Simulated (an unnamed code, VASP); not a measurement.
TiO2: VASP beside the unnamed code

The input INCAR:

```
SYSTEM = TiO2
ALGO = Normal
DIPOL = 0.5 0.5 0.500
EDIFF = 1E-6
ENCUT = 520
GGA = PS
GGA_COMPAT = .False.
IDIPOL = 3
ISIF = 2
ISMEAR = 0
LASPH = .True.
LCHARG = .False.
LDIPOL = .True.
LREAL = .False.
LWAVE = .False.
NBANDS = 87
NELM = 120
NELMDL = -8
PREC = Accurate
SIGMA = 0.05
```

The input KPOINTS:

```
k-points
0
Gamma
  6 8 1
  0 0 0
```

POSCAR

```
TiO2
1.0
    4.5912585720      0.0000000000      0.0000000000
    0.0000000000      2.9392926010      0.0000000000
    0.0000000000      0.0000000000     23.4034714090
O Ti
12 6
Direct
    0.1416089616      0.5000000000      0.2136435195
    0.2964848814      0.0000000000      0.3144446143
    0.7757607073      0.5000000000      0.2893266496
    0.6999567520      0.0000000000      0.3896948486
    0.1975306535      0.5000000000      0.4126824248
    0.3043427923      0.0000000000      0.5111571899
    0.8043426895      0.5000000000      0.4888428490
    0.6975310457      0.0000000000      0.5873175942
    0.1999568020      0.5000000000      0.6103052093
    0.2757605388      0.0000000000      0.7106734223
    0.7964846034      0.5000000000      0.6855553685
    0.6416091780      0.0000000000      0.7863564805
    0.0352391678      0.0000000000      0.2556131463
    0.5261557339      0.5000000000      0.3512009306
    0.0229201753      0.0000000000      0.4514931446
    0.5229204170      0.5000000000      0.5485068534
    0.0261557215      0.0000000000      0.6487990722
    0.5352391790      0.5000000000      0.7443868619
```

Input for the unnamed code:

```yaml
crystal:
  lattice:
    - [4.591258572, 0.0, 0.0]
    - [0.0, 2.939292601, 0.0]
    - [0.0, 0.0, 23.403471409]
  atoms:
    - { symbol: O, position: [0.1416089616, 0.5, 0.2136435195] }
    - { symbol: Ti, position: [0.0352391678, 0.0, 0.2556131463] }
    - { symbol: Ti, position: [0.5261557339, 0.5, 0.3512009306] }
    - { symbol: O, position: [0.2964848814, 0.0, 0.3144446143] }
    - { symbol: O, position: [0.7757607073, 0.5, 0.2893266496] }
    - { symbol: O, position: [0.699956752, 0.0, 0.3896948486] }
    - { symbol: O, position: [0.1975306535, 0.5, 0.4126824248] }
    - { symbol: Ti, position: [0.0229201753, 0.0, 0.4514931446] }
    - { symbol: Ti, position: [0.522920417, 0.5, 0.5485068534] }
    - { symbol: O, position: [0.3043427923, 0.0, 0.5111571899] }
    - { symbol: O, position: [0.8043426895, 0.5, 0.488842849] }
    - { symbol: O, position: [0.6975310457, 0.0, 0.5873175942] }
    - { symbol: O, position: [0.199956802, 0.5, 0.6103052093] }
    - { symbol: Ti, position: [0.0261557215, 0.0, 0.6487990722] }
    - { symbol: Ti, position: [0.535239179, 0.5, 0.7443868619] }
    - { symbol: O, position: [0.2757605388, 0.0, 0.7106734223] }
    - { symbol: O, position: [0.7964846034, 0.5, 0.6855553685] }
    - { symbol: O, position: [0.641609178, 0.0, 0.7863564805] }
basis:
  ecutwfc: 420
kpoints:
  mp_grid: { grid: [6, 8, 1] }
scf:
  occupations: { method: gaussian, width: 0.05 }
  n_extra_bands: 4
hamiltonian:
  xc: pbesol
  pseudopotentials: { kind: paw, paw: { folder: soft_1 } }
output:
  eigenvalues: true
  forces: true
  stress: false
efield:
  axis: 3
  dipole_correction: true
```

Alike in both runs: task single point; functional PBEsol; k mesh 6 × 8 × 1; occupations gaussian, width 0.05 eV; no spin polarisation.

|  | VASP | unnamed code |
| --- | --- | --- |
| version | VASP 6.6.1 | unnamed code |
| potentials or method | VASP PAW PBE potentials, release 64 (O, Ti_sv) | plane-wave PAW, scalar-relativistic |
| plane-wave cutoff (eV) | 520 | 420 |
| valence electrons in the cell | 144 | 144 |

|  | VASP | unnamed code | unnamed code less VASP |
| --- | --- | --- | --- |
| gap on the k mesh at the Fermi level (eV) | 2.17 | 2.20 | +0.032 |
| rms of the force components (eV/Å) | 0.031 | 0.004 | -0.0271 |

VASP's potentials were made for PBE, not for PBEsol, and the unnamed code warns of the same on its side. The unnamed code's warnings: vacuum density over bound.

Time and hardware:

- unnamed code: 22 s of wall time on 4 threads of an Intel Xeon at 2.3 GHz, started by `dft run input.yaml --threads 4 --pin off --max-ram 6144MiB --backend cpu --events-out ev --progress --plain --runs-dir out`.

Each run was timed once on a shared host, so it is rough. A run may also have computed things that aren't shown. The unnamed code was a development build. These times show the scale of the cost.
